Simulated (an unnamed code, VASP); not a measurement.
One calculation of LiNbO3, two programs

```
Li Nb O
1.0
     2.56879    1.48309    4.62789
    -2.56879    1.48309    4.62789
     0.00000   -2.96618    4.62789
Li Nb O
2 2 6
Direct
  0.28207 0.28207 0.28207
  0.78207 0.78207 0.78207
  0.00014 0.00014 0.00014
  0.50014 0.50014 0.50014
  0.10795 0.36198 0.71968
  0.71968 0.10795 0.36198
  0.36198 0.71968 0.10795
  0.21968 0.86198 0.60795
  0.86198 0.60795 0.21968
  0.60795 0.21968 0.86198
```

Alike in both runs: functional r2SCAN; k mesh 6 × 6 × 6; occupations gaussian, width 0.02 eV; no spin polarisation.

The unnamed code relaxed the structure, and its values are those at the end. VASP's run is a single point on that final structure, the one shown.

|  | VASP | unnamed code |
| --- | --- | --- |
| version | VASP 6.6.1 | unnamed code |
| potentials or method | VASP PAW PBE potentials, release 64 (Li_sv, Nb_sv, O) | scalar-relativistic, plane waves, PAW |
| plane-wave cutoff (eV) | 830 | 500 |
| valence electrons in the cell | 68 | 68 |

The unnamed code gave:

| Quantity | Value |
| --- | --- |
| gap on the k mesh at the Fermi level (eV) | 4.04 |
| least direct gap on the mesh (eV) | 4.07 |
| pressure (GPa) | 0.0 |
| rms of the force components (eV/Å) | 0.002 |

**Question.** Estimate VASP's values.

**Answer.** gap on the k mesh at the Fermi level (eV): 4.03; least direct gap on the mesh (eV): 4.07; pressure (GPa): -0.1; rms of the force components (eV/Å): 0.010.

VASP's potentials were made for PBE, not for r2SCAN.

How long it took:

|  | unnamed code | VASP |
| --- | --- | --- |
| wall time | 213 s | not given |
| run on | 2 threads | 1 core |
| processor | Intel Xeon at 2.5 GHz (Skylake/Cascade Lake) | AMD EPYC 9755 |
| launch command | `dft run input.yaml --threads 2 --pin off --max-ram 5120MiB --backend cpu --events-out ev --progress --plain --runs-dir out` | `mpirun -np 1 vasp_std > vasp.out` |

Each time is that of a single run on a shared host, so it is rough. The unnamed code's time covers its whole relaxation, of 7 steps. The unnamed code was a development build. These times show the scale of the cost.
